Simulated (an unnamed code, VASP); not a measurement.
## Two plane-wave programs on Y3V

Contents of INCAR:

```
PREC = Accurate
ENCUT = 520
EDIFF = 1E-7
ISMEAR = 0
SIGMA = 0.1
LREAL = False
LASPH = True
NELM = 80
ALGO = Fast
ISIF = 2
LWAVE = False
LCHARG = False
GGA = PE
NBANDS = 31
```

The input KPOINTS:

```
Automatic mesh
0
Gamma
  10 10 10
```

Contents of POSCAR:

```
Y3V
1.0
    0.0000000000      3.8122163958      3.8122163958
    3.8122163958      0.0000000000      3.8122163958
    3.8122163958      3.8122163958      0.0000000000
Y V
3 1
Direct
    0.2500000000      0.2500000000      0.2500000000
    0.7500000000      0.7500000000      0.7500000000
    0.5000000000      0.5000000000      0.5000000000
    0.0000000000      0.0000000000      0.0000000000
```

Input for the unnamed code:

```yaml
crystal:
  lattice:
    - [0.0, 3.8122163958, 3.8122163958]
    - [3.8122163958, 0.0, 3.8122163958]
    - [3.8122163958, 3.8122163958, 0.0]
  atoms:
    - { symbol: "Y", position: [0.25, 0.25, 0.25] }
    - { symbol: "Y", position: [0.75, 0.75, 0.75] }
    - { symbol: "Y", position: [0.5, 0.5, 0.5] }
    - { symbol: V, position: [0.0, 0.0, 0.0] }
basis:
  ecutwfc: 420
kpoints:
  mp_grid: { grid: [10, 10, 10] }
hamiltonian:
  xc: pbe
scf:
  occupations: { method: gaussian, width: 0.1 }
  lower_state_search: "off"
output:
  forces: true
  stress: true
  eigenvalues: true
```

Alike in both runs: task single point; functional PBE; k mesh 10 × 10 × 10; occupations gaussian, width 0.1 eV; no spin polarisation.

|  | VASP | unnamed code |
| --- | --- | --- |
| version | VASP 6.6.1 | unnamed code |
| potentials or method | VASP PAW PBE potentials, release 64 (Y_sv, V_sv) | scalar-relativistic, plane waves, PAW |
| plane-wave cutoff (eV) | 520 | 420 |
| valence electrons in the cell | 46 | 46 |

The unnamed code gave:

* gap on the k mesh at the Fermi level (eV): none
* pressure (GPa): -2.3

Question: Which values does VASP return?

Answer: gap on the k mesh at the Fermi level (eV): none; pressure (GPa): -2.4.

A gap of «none» marks a metal or a gap that the smearing closes.

How long it took:

- unnamed code: 20 s of wall time on 1 thread of an Intel Xeon at 2.5 GHz (Skylake/Cascade Lake), started by `dft run input.yaml --threads 1 --pin off --max-ram 2560MiB --backend cpu --events-out ev --progress --plain --runs-dir out`.

Each run was timed once on a host shared with other jobs, which can slow it. A time includes anything else that the run computed. The unnamed code was a development build.
